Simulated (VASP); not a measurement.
# Cr in VASP: notebook, part 2 of 2

VASP 6.6.1. Earlier steps stand in the parts before.

## Step 3: Single point, LDA

Input file INCAR:

```
SYSTEM = Cr
ALGO = Fast
EDIFF = 1E-6
ENCUT = 520
GGA = CA
ISIF = 2
ISMEAR = 1
LASPH = .TRUE.
LCHARG = .TRUE.
LELF = .TRUE.
LREAL = .FALSE.
LVHAR = .TRUE.
LWAVE = .FALSE.
NBANDS = 19
NELM = 60
PREC = Accurate
SIGMA = 0.1
```

Input file KPOINTS:

```
k-points
0
G
  18 18 18
  0 0 0
```

Input file POSCAR:

```
Cr
1.0
    2.8020843679      0.0000000000      0.0000000000
    0.0000000000      2.8020843679      0.0000000000
    0.0000000000      0.0000000000      2.7811732905
Cr
2
Direct
    0.0000000000      0.0000000000      0.0000000000
    0.5000000000      0.5000000000      0.5000000000
```

Potentials or basis: VASP PAW LDA potentials, release 64 (Cr_pv).

On the command line:

```
> cat potpaw_LDA.64/Cr_pv/POTCAR > POTCAR
> mpirun -np 1 vasp_std > vasp.out
```

OUTCAR:

```text
SYSTEM = Cr
   EDIFF = 1E-6
   ENCUT = 520
   GGA = CA
   ISIF = 2
   ISMEAR = 1
   LASPH = .TRUE.
   LREAL = .FALSE.
   NELM = 60
   PREC = Accurate

 ion  position               nearest neighbor table
   1  0.000  0.000  0.000-   2 2.42   2 2.42   2 2.42   2 2.42   2 2.42   2 2.42   2 2.42   2 2.42

   2  0.500  0.500  0.500-   1 2.42   1 2.42   1 2.42   1 2.42   1 2.42   1 2.42   1 2.42   1 2.42

  LATTYP: Found a simple tetragonal cell.
 ALAT       =     2.8020843679
 C/A-ratio  =     0.9925373134

  Lattice vectors:

 A1 = (   2.8020843679,   0.0000000000,   0.0000000000)
 A2 = (   0.0000000000,   2.8020843679,   0.0000000000)
 A3 = (   0.0000000000,   0.0000000000,   2.7811732905)

Analysis of symmetry for initial positions (statically):
=====================================================================
 Subroutine PRICEL returns following result:

  LATTYP: Found a body centered tetragonal cell.
 ALAT       =     2.8020843679
 C/A-ratio  =     0.9925373134

  Lattice vectors:

 A1 = (  -1.4010421840,  -1.4010421840,  -1.3905866452)
 A2 = (   1.4010421840,   1.4010421840,  -1.3905866452)
 A3 = (   1.4010421840,  -1.4010421840,   1.3905866452)

   2 primitive cells build up your supercell.

 Routine SETGRP: Setting up the symmetry group for a
 simple tetragonal supercell.

 Subroutine GETGRP returns: Found 16 space group operations
 (whereof 16 operations were pure point group operations)
 out of a pool of 16 trial point group operations.

The static configuration has the point symmetry D_4h.

Analysis of symmetry for dynamics (positions and initial velocities):
=====================================================================
 Subroutine PRICEL returns following result:

  LATTYP: Found a body centered tetragonal cell.
 ALAT       =     2.8020843679
 C/A-ratio  =     0.9925373134

  Lattice vectors:

 A1 = (  -1.4010421840,  -1.4010421840,  -1.3905866452)
 A2 = (   1.4010421840,   1.4010421840,  -1.3905866452)
[... 122 lines left out ...]
   EMIN   =  10.00;   EMAX   =-10.00  energy-range for DOS
   EFERMI =   0.00;   METHOD = LEGACY
   ISMEAR =     1;   SIGMA  =   0.10  broadening in eV -4-tet -1-fermi 0-gaus
   EFERMI_NEDOS =   21; number of points for ismear=-14 and -15
   IALGO  =     68    algorithm
   IMIX   =      4    mixing-type and parameters
     AMIX     =   0.40;   BMIX     =  1.00
     AMIX_MAG =   1.60;   BMIX_MAG =  1.00
  volume/ion in A,a.u.               =      10.92        73.68
  Fermi-wavevector in a.u.,A,eV,Ry     =   1.689462  3.192620 38.834861  2.854282
  Thomas-Fermi vector in A             =   2.771584
   LORBIT       =      0    0 simple, 1 ext, 2 COOP (PROOUT), +10 PAW based schemes
   GGA     = CA    functional components
   LHFCALC =     F    Hartree Fock is set to
   AEXX    =    0.0000 exact exchange contribution
   IVDW    =     0    specifies the selected vdW correction
   LEPSILON=     F    determine dielectric tensor
   LRPA    =     F    only Hartree local field effects (RPA)
 non-spin polarized calculation
 RMM-DIIS sequential band-by-band and
 Methfessel and Paxton  Order N= 1 SIGMA  =   0.10
  energy-cutoff  :      520.00
  volume of cell :       21.84
 maximum number of plane-waves:       624
 NGX is ok and might be reduce to    24

 number of electron      24.0000019 magnetization

 Free energy of the ion-electron system (eV)
  ---------------------------------------------------
  ext. energy  EPLUGINS =         0.00000000
  ---------------------------------------------------
  free energy    TOTEN  =       -21.25577993 eV

  energy without entropy =      -21.25573248  energy(sigma->0) =      -21.25576412

 E-fermi :  11.6466     XC(G=0): -14.3349

 val. band max:       11.6412100871   @ k =   0.1111   0.0000   0.3333
 cond. band min:      11.6497356114   @ k =   0.3889   0.0556   0.0000
 fundamental gap:      0.0085255243
 Fermi energy:        11.6466420652

 k-point     1 :       0.0000    0.0000    0.0000
  band No.  band energies     occupation
      1     -31.4035      2.00000
      2     -31.4035      2.00000
      3     -31.3829      2.00000
      4     -30.6323      2.00000
      5     -30.6323      2.00000
      6     -30.6282      2.00000
[... 505 lines left out ...]
      6     -30.7388      2.00000
[... 11 lines left out ...]
     18      16.9608      0.00000
     19      17.0426      0.00000

 [... further k-points ...]
[... 5 lines left out ...]
  --------------------------------------------------------------------------------------
  -------------------------------------------------------------------------------------
  Total       -0.4296223     -0.4296223     -0.0099363      0.0000000      0.0000000      0.0000000
  in kB      -31.5215014    -31.5215014     -0.7290288      0.0000000      0.0000000      0.0000000
  external PRESSURE =     -21.2573439 kB  Pullay stress =       0.0000000 kB

 VOLUME and BASIS-vectors are now :
 -----------------------------------------------------------------------------
  energy-cutoff  :      520.00
  volume of cell :       21.84
      direct lattice vectors                 reciprocal lattice vectors
     2.802084368  0.000000000  0.000000000     0.356877192  0.000000000  0.000000000
     0.000000000  2.802084368  0.000000000     0.000000000  0.356877192  0.000000000
     0.000000000  0.000000000  2.781173290     0.000000000  0.000000000  0.359560479

 POSITION                                       TOTAL-FORCE (eV/Angst)
 -----------------------------------------------------------------------------------
      0.00000      0.00000      0.00000        -0.000000      0.000000      0.000000
      1.40104      1.40104      1.39059         0.000000     -0.000000     -0.000000
 -----------------------------------------------------------------------------------
    total drift:                                0.000000      0.000000     -0.000000

  FREE ENERGIE OF THE ION-ELECTRON SYSTEM (eV)
  ---------------------------------------------------
  free  energy   TOTEN  =       -21.2557799307 eV

  energy  without entropy=      -21.2557324840  energy(sigma->0) =      -21.25576412
```

OSZICAR:

```text
N       E                     dE             d eps       ncg     rms          rms(c)
DAV:   1     0.237877681035E+03    0.23788E+03   -0.13765E+04 20940   0.157E+03
DAV:   2    -0.161576208349E+02   -0.25404E+03   -0.24825E+03 21219   0.440E+02
DAV:   3    -0.244835691494E+02   -0.83259E+01   -0.81946E+01 22828   0.952E+01
DAV:   4    -0.246097060613E+02   -0.12614E+00   -0.12588E+00 27799   0.108E+01
DAV:   5    -0.246119659521E+02   -0.22599E-02   -0.22574E-02 23062   0.134E+00    0.167E+01
RMM:   6    -0.212872462437E+02    0.33247E+01   -0.13844E+01 21052   0.378E+01    0.216E+00
RMM:   7    -0.212796396119E+02    0.76066E-02   -0.63363E-01 22001   0.601E+00    0.109E+00
RMM:   8    -0.212563278178E+02    0.23312E-01   -0.34118E-02 23012   0.190E+00    0.287E-01
RMM:   9    -0.212555496671E+02    0.77815E-03   -0.71773E-03 24360   0.104E+00    0.659E-02
RMM:  10    -0.212556861126E+02   -0.13645E-03   -0.21700E-03 26224   0.491E-01    0.497E-02
RMM:  11    -0.212557560021E+02   -0.69890E-04   -0.89290E-04 24741   0.372E-01    0.566E-02
RMM:  12    -0.212558216958E+02   -0.65694E-04   -0.51222E-04 29975   0.163E-01    0.559E-02
RMM:  13    -0.212557752230E+02    0.46473E-04   -0.17380E-04 24046   0.133E-01    0.108E-02
RMM:  14    -0.212557776928E+02   -0.24698E-05   -0.48399E-05 29056   0.498E-02    0.254E-03
RMM:  15    -0.212557797125E+02   -0.20197E-05   -0.20181E-05 25644   0.250E-02    0.234E-03
RMM:  16    -0.212557799307E+02   -0.21824E-06   -0.37526E-06 19598   0.139E-02
   1 F= -.21255780E+02 E0= -.21255764E+02  d E =-.474467E-04
```

stdout:

```text
POSCAR found type information on POSCAR Cr
 POSCAR found :  1 types and       2 ions
 scaLAPACK will be used
 LDA part: xc-table for (Slater(with rela. corr.)+CA(PZ))
 , standard interpolation
 POSCAR, INCAR and KPOINTS ok, starting setup
 FFT: planning ... GRIDC
 FFT: planning ... GRID_SOFT
 FFT: planning ... GRID
 WAVECAR not read
 entering main loop
WARNING in EDDRMM: call to ZHEGV failed, returncode =   8  4     18
WARNING in EDDRMM: call to ZHEGV failed, returncode =   8  4     18
WARNING in EDDRMM: call to ZHEGV failed, returncode =   8  4     18
```

Wall time 81 s (1 thread of Intel Xeon 6975P-C (Granite Rapids), shared host); peak memory 0.28 GiB.

Results:

* Free energy: -21.2558 eV
* Pressure: -2.1 GPa
* Band gap on the k mesh: zero (bands 12 and 13 overlap by 1.68 eV)

Levels at points of the mesh, in eV from the Fermi level:
| k point | band 10 | band 11 | band 12 | band 13 | band 14 | band 15 |
| --- | --- | --- | --- | --- | --- | --- |
| (0.00, 0.00, 0.00) | -1.06 | -1.00 | -1.00 | 1.10 | 1.17 | 2.64 |
| (0.50, 0.00, 0.00) | -2.07 | -0.47 | -0.47 | -0.42 | -0.42 | 0.71 |
| (0.50, 0.50, 0.00) | -2.64 | 1.12 | 1.12 | 1.29 | 1.29 | 1.49 |
| (0.00, 0.00, 0.50) | -2.05 | -0.49 | -0.49 | -0.49 | -0.49 | 0.69 |
| (0.50, 0.00, 0.50) | -2.72 | 1.19 | 1.19 | 1.36 | 1.36 | 1.53 |
| (0.50, 0.50, 0.50) | -2.49 | -2.45 | -2.45 | 1.56 | 1.56 | 1.60 |

Caveat: the run has no spin polarisation. Spin polarisation is off, so any magnetic state and its effect on volume and gap are missing.

## Step 4: Relaxation of volume and atoms at fixed shape, LDA

This run uses another cell than the first one, of 11.99 Å³/atom.

Input file INCAR:

```
SYSTEM = Cr
ALGO = Normal
EDIFF = 1E-6
EDIFFG = -0.01
ENCUT = 600
GGA = CA
IBRION = 2
ISIF = 8
ISMEAR = 1
LASPH = .True.
LCHARG = .False.
LREAL = .False.
LWAVE = .False.
NELM = 100
NSW = 80
PREC = Accurate
SIGMA = 0.1
```

Input file KPOINTS:

```
k-points
0
Gamma
  18 18 18
  0 0 0
```

Input file POSCAR:

```
Cr
1.0
    2.8840000000      0.0000000000      0.0000000000
    0.0000000000      2.8840000000      0.0000000000
    0.0000000000      0.0000000000      2.8840000000
Cr
2
Direct
    0.0000000000      0.0000000000      0.0000000000
    0.5000000000      0.5000000000      0.5000000000
```

On the command line:

```
> cat potpaw_LDA.64/Cr_pv/POTCAR > POTCAR
> mpirun -np 1 vasp_std > vasp.out
```

Run time: 94 s. Hardware: 1 thread of Intel Xeon 6975P-C (Granite Rapids), shared host; peak memory 0.2 GiB.

It converged, with:

```yaml
Free_energy: -21.2599 eV
Relaxed_volume: 10.84 Å³/atom
Relaxed_cell: a = 2.788 Å, b = 2.788 Å, c = 2.788 Å, α = 90.00°, β = 90.00°, γ = 90.00°
Space_group_after_relaxing_to_0.1_Å: Im-3m (No. 229)
Energy_gained_by_relaxing: 97.7 meV/atom
Ionic_steps: 7
Pressure_after_relaxing: 0.1 GPa
Band_gap_on_the_k_mesh: zero (bands 12 and 13 overlap by 1.65 eV)
```

The path:
| step | energy change (eV) | largest force (eV/Å) | pressure (GPa) | volume (Å³) |
| --- | --- | --- | --- | --- |
| 1 | 0.0000 | 0.0000 | -24.70 | 23.99 |
| 2 | 0.5534 | 0.0000 | 78.79 | 18.12 |
| 3 | -0.1946 | 0.0000 | -1.75 | 21.80 |
| 4 | -0.1953 | 0.0000 | -0.34 | 21.70 |
| 5 | -0.1953 | 0.0000 | 0.41 | 21.65 |
| 6 | -0.1952 | 0.0000 | -0.80 | 21.73 |
| 7 | -0.1953 | 0.0000 | 0.15 | 21.67 |

Final structure:
```
Cr
1.0
     2.78809    0.00000    0.00000
     0.00000    2.78809    0.00000
     0.00000    0.00000    2.78809
Cr
2
Cartesian
  0.0000 0.0000 0.0000
  1.3940 1.3940 1.3940
```

Levels at points of the mesh, in eV from the Fermi level:
| k point | band 8 | band 9 | band 10 | band 11 | band 12 | band 13 | band 14 | band 15 | band 16 |
| --- | --- | --- | --- | --- | --- | --- | --- | --- | --- |
| (0.00, 0.00, 0.00) | -4.79 | -4.79 | -1.03 | -1.03 | -1.03 | 1.15 | 1.15 | 2.67 | 2.67 |
| (0.50, 0.00, 0.00) | -4.05 | -2.09 | -2.09 | -0.47 | -0.47 | -0.47 | -0.47 | 0.71 | 0.71 |
| (0.50, 0.50, 0.00) | -4.79 | -2.73 | -2.73 | 1.18 | 1.18 | 1.36 | 1.36 | 1.53 | 1.53 |
| (0.50, 0.50, 0.50) | -2.49 | -2.49 | -2.49 | -2.49 | -2.49 | 1.60 | 1.60 | 1.60 | 1.60 |

Caveat: the run has no spin polarisation. Spin polarisation is off, so any magnetic state and its effect on volume and gap are missing.

## Step 5: Summary

```tsv
task	cell	cutoff (eV)	gap on the mesh (eV)	pressure (GPa)
single point	a = 2.802, b = 2.802, c = 2.780 Å, 2 atoms	520	none	-2.1
single point	a = 2.802, b = 2.802, c = 2.781 Å, 2 atoms	520	none	-2.1
relaxation of volume and atoms at fixed shape	relaxed from a = 2.884 Å, 2 atoms	600	none	0.1
```

Alike in all rows: level LDA; potentials or basis VASP PAW LDA potentials, release 64 (Cr_pv); no spin polarisation; k mesh 18 × 18 × 18; smearing methfessel-paxton 0.1 eV.

Caveats: the run has no spin polarisation.

Absolute energies hang on the potentials; compare differences alone.
